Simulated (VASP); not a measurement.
AlNi3: single point with PBE

Crystal: AlNi3.

```
Al Ni
1.0
     0.00000    2.83615    2.83615
     2.83615    0.00000    2.83615
     2.83615    2.83615    0.00000
Al Ni
1 3
Cartesian
  2.8362 2.8362 2.8362
  1.4181 1.4181 1.4181
  0.0000 0.0000 0.0000
  4.2542 4.2542 4.2542
```

```
Program             : VASP 6.6.1
Task                : single point
Functional          : PBE
Potentials or basis : VASP PAW PBE potentials, release 64 (Al, Ni)
Cutoff              : 520 eV
k mesh              : 14 × 14 × 14
Occupations         : gaussian, width 0.1 eV
Spin                : no spin polarisation
```

```json
{
  "Pressure": "0.0 GPa",
  "Band gap on the k mesh": "zero (an odd number of electrons rules out a gap without spin polarisation)"
}
```

Levels at points of the mesh, in eV from the Fermi level:
```
           k point  band 13  band 14  band 15  band 16  band 17  band 18  band 19  band 20
(0.00, 0.00, 0.00)    -0.54    -0.54    -0.50    -0.50     5.35     5.35     5.35     5.72
(0.50, 0.00, 0.00)    -0.62    -0.62    -0.45    -0.45    -0.14     4.26     4.26     4.63
(0.50, 0.50, 0.00)    -1.01    -0.71    -0.57    -0.37    -0.33    -0.33    -0.05     4.11
```

Wall time 72 s on 1 thread of Intel(R) Xeon(R) 6975P-C (Granite Rapids) (shared host), peak memory 0.23 GiB.

Spin polarisation is off, so any magnetic state and its effect on volume and gap are missing.
